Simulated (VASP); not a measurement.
# HfZrTe2Se2 in VASP: a series of runs

The runs below take HfZrTe2Se2 through single point, with PBE+D3(BJ).

All numbers are computed with VASP 6.6.1; they aren't measurements. Logs are shortened: lines on timing, memory, paths and dates and some standing lists are left out, and cuts for length are marked.

### 1 The cell of the first run

The cell holds a slab with vacuum, 6 atoms: a = 3.810 Å, b = 3.810 Å, c = 24.397 Å, α = 90.00°, β = 90.00°, γ = 120.00°.

### 2 Single point, PBE+D3(BJ) (layers slid over each other, then relaxed in part)

INCAR

```
SYSTEM = HfZrTe2Se2
PREC = Accurate ; ENCUT = 400
EDIFF = 1E-6 ; ISMEAR = 0
SIGMA = 0.05 ; LREAL = .FALSE.
LASPH = .TRUE. ; NELM = 120
ALGO = Normal ; ISIF = 2
LWAVE = .FALSE. ; LCHARG = .TRUE.
LDIPOL = .TRUE. ; IDIPOL = 3
DIPOL = 0.5 0.5 0.387 ; GGA = PE
IVDW = 12 ; LELF = .TRUE.
LVHAR = .TRUE. ; LVACPOTAV = .TRUE.
NBANDS = 32 ; GGA_COMPAT = .FALSE.
NELMDL = -8
```

KPOINTS

```
regular mesh
0
G
  9 9 1
  0 0 0
```

POSCAR

```
HfZrTe2Se2
1.0
    3.8100755996      0.0000000000      0.0000000000
   -1.9050377998      3.2996222596      0.0000000000
    0.0000000000      0.0000000000     24.3967316619
Zr Se Hf Te
1 2 1 2
Direct
    0.0000000000      0.0000000000      0.2486935651
    0.3333333333      0.6666666667      0.3129022875
    0.6666666667      0.3333333333      0.1844509364
    0.6666666667      1.6666666667      0.5252705608
    0.3333333333      1.0000000000      0.6021399690
    0.3333333333      1.0000000000      0.4489200293
```

Potentials or basis: VASP PAW PBE potentials, release 64 (Zr_sv, Se, Hf_pv, Te).

Run with:

```bash
$ cat potpaw_PBE.64/Zr_sv/POTCAR potpaw_PBE.64/Se/POTCAR potpaw_PBE.64/Hf_pv/POTCAR potpaw_PBE.64/Te/POTCAR > POTCAR
$ mpirun -np 1 vasp_std > vasp.out
```

OUTCAR:

```text
SYSTEM = HfZrTe2Se2
   PREC = Accurate
   ENCUT = 400
   EDIFF = 1E-6
   ISMEAR = 0
   LREAL = .FALSE.
   LASPH = .TRUE.
   NELM = 120
   ISIF = 2
   GGA = PE
   IVDW = 12
   NELMDL = -8
 IVDW          = 12

 ion  position               nearest neighbor table
   1  0.000  0.000  0.249-   2 2.70   2 2.70   2 2.70   3 2.70   3 2.70   3 2.70
   2  0.333  0.667  0.313-   1 2.70   1 2.70   1 2.70
   3  0.667  0.333  0.184-   1 2.70   1 2.70   1 2.70
   4  0.667  0.667  0.525-   6 2.88   6 2.88   6 2.88   5 2.89   5 2.89   5 2.89
   5  0.333  0.000  0.602-   4 2.89   4 2.89   4 2.89
   6  0.333  0.000  0.449-   4 2.88   4 2.88   4 2.88

  LATTYP: Found a hexagonal cell.
 ALAT       =     3.8100755996
 C/A-ratio  =     6.4032145883

  Lattice vectors:

 A1 = (   3.8100755996,   0.0000000000,   0.0000000000)
 A2 = (  -1.9050377998,   3.2996222596,   0.0000000000)
 A3 = (   0.0000000000,   0.0000000000,  24.3967316619)

Analysis of symmetry for initial positions (statically):
=====================================================================
 Subroutine PRICEL returns:
 Original cell was already a primitive cell.

 Routine SETGRP: Setting up the symmetry group for a
 hexagonal supercell.

 Subroutine GETGRP returns: Found  1 space group operations
 (whereof  1 operations were pure point group operations)
 out of a pool of 24 trial point group operations.

The static configuration has the point symmetry C_1 .

Analysis of symmetry for dynamics (positions and initial velocities):
=====================================================================
 Subroutine PRICEL returns:
 Original cell was already a primitive cell.

 Routine SETGRP: Setting up the symmetry group for a
 hexagonal supercell.

 Subroutine GETGRP returns: Found  1 space group operations
 (whereof  1 operations were pure point group operations)
 out of a pool of 24 trial point group operations.

The dynamic configuration has the point symmetry C_1 .

 Subroutine INISYM returns: Found  1 space group operations
 (whereof  1 operations are pure point group operations),
 and found     1 'primitive' translations

----------------------------------------------------------------------------------------

                                     Primitive cell

  volume of cell :     306.7111

  direct lattice vectors                    reciprocal lattice vectors
     3.810075600  0.000000000  0.000000000     0.262461984  0.151532497  0.000000000
    -1.905037800  3.299622260  0.000000000     0.000000000  0.303064994  0.000000000
     0.000000000  0.000000000 24.396731662     0.000000000  0.000000000  0.040989097

  length of vectors
     3.810075600  3.810075600 24.396731662     0.303064994  0.303064994  0.040989097

  position of ions in fractional coordinates (direct lattice)
     0.000000000  0.000000000  0.248693565
     0.333333333  0.666666667  0.312902288
     0.666666667  0.333333333  0.184450936
     0.666666667  0.666666667  0.525270561
     0.333333333  0.000000000  0.602139969
     0.333333333  0.000000000  0.448920029

  ion indices of the primitive-cell ions
   primitive index   ion index
                 1           1
                 2           2
                 3           3
                 4           4
                 5           5
                 6           6

----------------------------------------------------------------------------------------

 KPOINTS: regular mesh

Automatic generation of k-mesh.
 Grid dimensions read from file:
 generate k-points for:    9    9    1

 Generating k-lattice:

  Cartesian coordinates                     Fractional coordinates (reciprocal lattice)
     0.029162443  0.016836944  0.000000000     0.111111111  0.000000000  0.000000000
     0.000000000  0.033673888  0.000000000     0.000000000  0.111111111  0.000000000
     0.000000000  0.000000000  0.040989097     0.000000000  0.000000000  1.000000000

  Length of vectors
     0.033673888  0.033673888  0.040989097

  Shift w.r.t. Gamma in fractional coordinates (k-lattice)
     0.000000000  0.000000000  0.000000000

 Subroutine IBZKPT returns following result:
 ===========================================

 Found     41 irreducible k-points:

 Following reciprocal coordinates:
            Coordinates               Weight
  0.000000  0.000000  0.000000      1.000000
  0.111111 -0.000000  0.000000      2.000000
  0.000000  0.111111  0.000000      2.000000
 -0.111111  0.111111  0.000000      2.000000
  0.222222 -0.000000  0.000000      2.000000
  0.000000  0.222222  0.000000      2.000000
[... 16 lines left out ...]
  0.333333  0.111111  0.000000      2.000000
 -0.111111  0.444444  0.000000      2.000000
 [... further k-points ...]
   k-points           NKPTS =     41   k-points in BZ     NKDIM =     41   number of bands    NBANDS=     32
   number of dos      NEDOS =    301   number of ions     NIONS =      6
   total plane-waves  NPLWV = 125440
   dimension x,y,z NGX =    28 NGY =   28 NGZ =  160
   dimension x,y,z NGXF=    56 NGYF=   56 NGZF=  320
   ions per type =               1   2   1   2
   NGX,Y,Z   is equivalent  to a cutoff of  12.22, 12.22, 10.90 a.u.
   NGXF,Y,Z  is equivalent  to a cutoff of  24.43, 24.43, 21.81 a.u.
 SYSTEM =  HfZrTe2Se2
   PREC   = accura    normal or accurate (medium, high low for compatibility)
   ISTART =      0    job   : 0-new  1-cont  2-samecut
   ICHARG =      2    charge: 1-file 2-atom 10-const
   ISPIN  =      1    spin polarized calculation?
   LNONCOLLINEAR =      F non collinear calculations
   LSORBIT =      F    spin-orbit coupling
   LASPH  =      T    aspherical Exc in radial PAW
   ENCUT  =  400.0 eV  29.40 Ry    5.42 a.u.   6.21  6.21 39.78*2*pi/ulx,y,z
   NELM   =    120;   NELMIN=  2; NELMDL= -8     # of ELM steps
   EDIFF  = 0.1E-05   stopping-criterion for ELM
   LREAL  =      F    real-space projection
   EDIFFG = 0.1E-04   stopping-criterion for IOM
   NSW    =      0    number of steps for IOM
   IBRION =     -1    ionic relax: 0-MD 1-quasi-New 2-CG
   NFREE  =      0    steps in history (QN), initial steepest desc. (CG)
   ISIF   =      2    stress and relaxation
   ISYM   =      2    0-nonsym 1-usesym 2-fastsym
   POTIM  = 0.5000    time-step for ionic-motion
   TEBEG  =    0.0;   TEEND  =   0.0 temperature during run
   PSTRESS=    0.0 pullay stress
   NELECT =      46.0000    total number of electrons
   NUPDOWN=      -1.0000    fix difference up-down
   EMIN   =  10.00;   EMAX   =-10.00  energy-range for DOS
   EFERMI =   0.00;   METHOD = LEGACY
   ISMEAR =     0;   SIGMA  =   0.05  broadening in eV -4-tet -1-fermi 0-gaus
   EFERMI_NEDOS =   21; number of points for ismear=-14 and -15
   IALGO  =     38    algorithm
   IMIX   =      4    mixing-type and parameters
     AMIX     =   0.40;   BMIX     =  1.00
     AMIX_MAG =   1.60;   BMIX_MAG =  1.00
  volume/ion in A,a.u.               =      51.12       344.96
  Fermi-wavevector in a.u.,A,eV,Ry     =   0.869796  1.643677 10.293431  0.756546
  Thomas-Fermi vector in A             =   1.988670
   LORBIT       =      0    0 simple, 1 ext, 2 COOP (PROOUT), +10 PAW based schemes
   GGA     = PE    functional components
   LHFCALC =     F    Hartree Fock is set to
   AEXX    =    0.0000 exact exchange contribution
   IVDW    =    12    specifies the selected vdW correction
   LEPSILON=     F    determine dielectric tensor
   LRPA    =     F    only Hartree local field effects (RPA)
 non-spin polarized calculation
 Gauss-broadening in eV      SIGMA  =   0.05
  energy-cutoff  :      400.00
  volume of cell :      306.71
 maximum number of plane-waves:      5600
 NGX is ok and might be reduce to    28
   NGX = 13   NGY = 13   NGZ = 79

 dipolmoment           0.000000      0.000000      0.002309 electrons x Angstroem

 number of electron      46.0000001 magnetization

 dipolmoment           0.000000      0.000000     -0.008528 electrons x Angstroem

 Free energy of the ion-electron system (eV)
  ---------------------------------------------------
  ext. energy  EPLUGINS =         0.00000000
  ---------------------------------------------------
  free energy    TOTEN  =       -37.78708111 eV

  energy without entropy =      -37.78588599  energy(sigma->0) =      -37.78648355

 E-fermi :   0.2469     XC(G=0):  -5.6115

 val. band max:        0.2205029566   @ k =   0.0000   0.0000   0.0000
 cond. band min:       0.2853191187   @ k =  -0.4444   0.4444   0.0000
 fundamental gap:      0.0648161621
 Fermi energy:         0.2468522780

 k-point     1 :       0.0000    0.0000    0.0000
  band No.  band energies     occupation
      1     -49.5118      2.00000
      2     -30.7689      2.00000
      3     -30.7622      2.00000
      4     -30.6970      2.00000
      5     -27.5509      2.00000
      6     -27.4479      2.00000
[... 24 lines left out ...]
     31       3.7074      0.00000
     32       4.3227      0.00000

 k-point     2 :       0.1111   -0.0000    0.0000
  band No.  band energies     occupation
      1     -49.5105      2.00000
      2     -30.7790      2.00000
      3     -30.7670      2.00000
      4     -30.6944      2.00000
      5     -27.5462      2.00000
      6     -27.4668      2.00000
[... 24 lines left out ...]
     31       3.8450      0.00000
     32       3.8894      0.00000
[... 733 lines left out ...]
     31       4.2448      0.00000
     32       4.7499      0.00000

 k-point    24 :      -0.1111    0.4444    0.0000
  band No.  band energies     occupation
      1     -49.5014      2.00000
      2     -30.8510      2.00000
      3     -30.7959      2.00000
      4     -30.6767      2.00000
      5     -27.5922      2.00000
      6     -27.5126      2.00000
[... 24 lines left out ...]
     31       4.1474      0.00000
     32       4.7980      0.00000

 [... further k-points ...]

------------------------ aborting loop because EDIFF is reached ----------------------------------------

 Edisp (eV)   -2.06018

 E8    (eV) :    -0.9881

  FORCE on cell =-STRESS in cart. coord.  units (eV):
  Direction    XX          YY          ZZ          XY          YZ          ZX
  --------------------------------------------------------------------------------------
  -------------------------------------------------------------------------------------
  Total      -0.32021    -0.24334    -0.10489    -0.04889     0.28675    -0.08656
  in kB      -1.67270    -1.27115    -0.54792    -0.25541     1.49792    -0.45217
  external pressure =       -1.16 kB  Pullay stress =        0.00 kB

 VOLUME and BASIS-vectors are now :
 -----------------------------------------------------------------------------
  energy-cutoff  :      400.00
  volume of cell :      306.71
      direct lattice vectors                 reciprocal lattice vectors
     3.810075600  0.000000000  0.000000000     0.262461984  0.151532497  0.000000000
    -1.905037800  3.299622260  0.000000000     0.000000000  0.303064994  0.000000000
     0.000000000  0.000000000 24.396731662     0.000000000  0.000000000  0.040989097

 POSITION                                       TOTAL-FORCE (eV/Angst)
 -----------------------------------------------------------------------------------
      0.00000      0.00000      6.06731        -0.012424      0.000176     -0.001622
     -0.00000      2.19975      7.63379         0.021937     -0.052710      0.019806
      1.90504      1.09987      4.50000         0.012416     -0.019754     -0.017384
      1.27003      2.19975     12.81488        -0.006071      0.016924     -0.001502
      1.27003      0.00000     14.69025         0.004398     -0.012460     -0.018677
      1.27003      0.00000     10.95218        -0.020256      0.067825      0.019380
 -----------------------------------------------------------------------------------
    total drift:                               -0.000025     -0.000051      0.000133

  FREE ENERGIE OF THE ION-ELECTRON SYSTEM (eV)
  ---------------------------------------------------
  free  energy   TOTEN  =       -39.8472561724 eV

  energy  without entropy=      -39.8460610574  energy(sigma->0) =      -39.84665861

 vacuum level on the upper side and lower side of the slab         5.459         5.582
```

Wall time 5.6 min (1 thread of Oxide Virtual Turin-like, shared host); peak memory 0.53 GiB.

Results:

- Free energy: -39.8473 eV
- Largest force: 0.073 eV/Å
- Band gap on the k mesh: 0.06 eV (least direct gap 0.49 eV)
- Dispersion energy per atom: -0.343 eV

Forces on the atoms (eV/Å):
```
Zr  -0.012  0.000 -0.002
Se   0.022 -0.053  0.020
Se   0.012 -0.020 -0.017
Hf  -0.006  0.017 -0.002
Te   0.004 -0.012 -0.019
Te  -0.020  0.068  0.019
```

Caveat: the cell differs from its parent crystal (layers slid over each other, then relaxed in part); semilocal functionals underestimate gaps, and a narrow one can read as zero; spin-orbit coupling is left out, which moves the levels of the heavy elements.

### 3 Single point, PBE+D3(BJ) (layers slid over each other, then relaxed in part)

INCAR

```
SYSTEM = HfZrTe2Se2
PREC = Accurate ; ENCUT = 400
EDIFF = 1E-6 ; ISMEAR = 0
SIGMA = 0.05 ; LREAL = .FALSE.
LASPH = .TRUE. ; NELM = 120
ALGO = Normal ; ISIF = 2
LWAVE = .FALSE. ; LCHARG = .FALSE.
LDIPOL = .TRUE. ; IDIPOL = 3
DIPOL = 0.5 0.5 0.392 ; GGA = PE
IVDW = 12 ; NBANDS = 32
GGA_COMPAT = .FALSE. ; NELMDL = -8
```

KPOINTS

```
Automatic mesh
0
G
  9 9 1
  0 0 0
```

POSCAR

```
HfZrTe2Se2
1.0
    3.8100755996      0.0000000000      0.0000000000
   -1.9050377998      3.2996222596      0.0000000000
    0.0000000000      0.0000000000     24.3967316619
Zr Se Hf Te
1 2 1 2
Direct
    0.0000000000      0.0000000000      0.2487077969
    0.3333333333      0.6666666667      0.3128704621
    0.6666666667      0.3333333333      0.1844509364
    0.6666666667      1.5000000000      0.5345851397
    0.3333333333      0.8333333333      0.6114565962
    0.3333333333      0.8333333333      0.4582279227
```

Potentials or basis: VASP PAW PBE potentials, release 64 (Zr_sv, Se, Hf_pv, Te).

Run with:

```bash
$ cat potpaw_PBE.64/Zr_sv/POTCAR potpaw_PBE.64/Se/POTCAR potpaw_PBE.64/Hf_pv/POTCAR potpaw_PBE.64/Te/POTCAR > POTCAR
$ mpirun -np 1 vasp_std > vasp.out
```

It took 7.6 min on 1 thread of Oxide Virtual Turin-like, shared host; peak memory 0.53 GiB.

The run converged. Its results:

| Property | Result |
| --- | --- |
| Free energy | -39.8090 eV |
| Largest force | 0.044 eV/Å |
| Band gap on the k mesh | 0.08 eV (least direct gap 0.50 eV) |
| Dispersion energy per atom | -0.336 eV |

Forces on the atoms (eV/Å):
```
Zr  -0.004  0.003 -0.001
Se   0.014 -0.027  0.020
Se   0.007 -0.013 -0.017
Hf  -0.005  0.008 -0.002
Te   0.004 -0.006 -0.020
Te  -0.016  0.035  0.021
```

Levels at points of the mesh, in eV from the valence-band top:
```tsv
k point	band 19	band 20	band 21	band 22	band 23	band 24	band 25	band 26	band 27	band 28
(0.00, 0.00, 0.00)	-0.74	-0.32	-0.32	0.00	0.00	0.85	0.85	1.15	1.63	3.35
```

Caveat: the cell differs from its parent crystal (layers slid over each other, then relaxed in part); semilocal functionals underestimate gaps, and a narrow one can read as zero; spin-orbit coupling is left out, which moves the levels of the heavy elements.
